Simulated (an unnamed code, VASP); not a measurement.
In in VASP and in the unnamed code

```
In
1.0
     0.00000    3.39166    3.39166
     3.39166    0.00000    3.39166
     3.39166    3.39166    0.00000
In
2
Cartesian
  -0.8479 -0.8479 -0.8479
  0.8479 0.8479 0.8479
```

Alike in both runs: functional PBE; k mesh 11 × 11 × 11; occupations fermi-dirac, width 0.05 eV; no spin polarisation.

The unnamed code relaxed the structure, and its values are those at the end. VASP's run is a single point on that final structure, the one shown.

|  | VASP | unnamed code |
| --- | --- | --- |
| version | VASP 6.6.1 | unnamed code |
| potentials or method | VASP PAW PBE potentials, release 64 (In_d), cutoff 520 eV | all-electron LAPW, non-relativistic |

```csv
,VASP,unnamed code,unnamed code less VASP
pressure (GPa),-0.4,0.0,+0.46
```

The unnamed code ran all-electron here, and VASP with PAW potentials.

Cost of the runs:

|  | VASP | unnamed code |
| --- | --- | --- |
| wall time | not given | 52 s |
| run on | 1 core | 1 thread |
| processor | AMD EPYC 9R45 (Zen 5) | Arm Neoverse V1 |
| launch command | `mpirun -np 1 vasp_std > vasp.out` | `dft run input.yaml --threads 1 --pin off --max-ram 3072MiB --backend cpu --events-out ev --progress --plain --runs-dir out` |

Each run was timed once on a host shared with other jobs, which can slow it. The unnamed code's time covers its whole relaxation, of 3 steps. The unnamed code was a development build. These times show the scale of the cost.
